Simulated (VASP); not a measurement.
# Rb: relaxation of cell and atoms with PBEsol

Crystal: Rb.

```
Rb
1.0
     4.59000    0.00000    0.00000
     0.00000    4.59000    0.00000
     0.00000    0.00000    4.59000
Rb
1
Direct
  0.00000 0.00000 0.00000
```

This isn't the form of Rb at room conditions, which is bcc.

| Quantity | Value |
| --- | --- |
| Program | VASP 6.6.1 |
| Task | relaxation of cell and atoms |
| Functional | PBEsol |
| Potentials or basis | VASP PAW PBE potentials, release 64 (Rb_sv) |
| Cutoff | 500 eV |
| k mesh | 6 × 6 × 6 |
| Occupations | gaussian, width 0.1 eV |
| Spin | no spin polarisation |
| Dipole correction | no |
| Further INCAR settings | ALGO = Normal; EDIFF = 1e-07; IBRION = 2; EDIFFG = -0.02; NSW = 80; ISIF = 3 |

```yaml
Relaxed_volume: 94.20 Å³/atom
Relaxed_cell: a = 4.550 Å, b = 4.550 Å, c = 4.550 Å, α = 90.00°, β = 90.00°, γ = 90.00°
Space_group_after_relaxing_to_0.1_Å: Pm-3m (No. 221)
Energy_gained_by_relaxing: 0.9 meV/atom
Ionic_steps: 3
Pressure_after_relaxing: 0.0 GPa
Band_gap_on_the_k_mesh: zero (an odd number of electrons rules out a gap without spin polarisation)
```

The path:
```
step  energy change (eV)  largest force (eV/Å)  pressure (GPa)  volume (Å³)
   1              0.0000                0.0000           -0.08        96.70
   2             -0.0003                0.0000           -0.07        95.99
   3             -0.0009                0.0000           -0.03        94.20
```

Final structure:
```cif
data_structure
_symmetry_space_group_name_H-M 'P 1'
_symmetry_Int_Tables_number 1
_cell_length_a 4.5501
_cell_length_b 4.5501
_cell_length_c 4.5501
_cell_angle_alpha 90.000
_cell_angle_beta 90.000
_cell_angle_gamma 90.000
_cell_volume 94.20
loop_
_atom_site_label
_atom_site_type_symbol
_atom_site_fract_x
_atom_site_fract_y
_atom_site_fract_z
_atom_site_occupancy
Rb1 Rb 0.00000 0.00000 0.00000 1
```

Levels at points of the mesh, in eV from the Fermi level:
| k point | band 1 | band 2 | band 3 | band 4 | band 5 | band 6 | band 7 | band 8 |
| --- | --- | --- | --- | --- | --- | --- | --- | --- |
| (0.00, 0.00, 0.00) | -29.08 | -13.11 | -13.11 | -13.11 | -1.99 | 2.27 | 2.27 | 5.79 |
| (0.50, 0.00, 0.00) | -29.07 | -13.25 | -13.10 | -13.10 | -0.22 | 0.27 | 2.85 | 4.08 |
| (0.50, 0.50, 0.00) | -29.07 | -13.23 | -13.23 | -13.09 | 0.75 | 1.64 | 2.10 | 2.10 |
| (0.50, 0.50, 0.50) | -29.06 | -13.21 | -13.21 | -13.21 | 1.76 | 1.76 | 1.76 | 3.63 |

It took 23 s on 1 thread of Intel(R) Xeon(R) Processor (Emerald Rapids), with other jobs on the host, peak memory 0.21 GiB.

Caveat: the PAW data sets were made with another functional, which shifts forces and pressure a little.
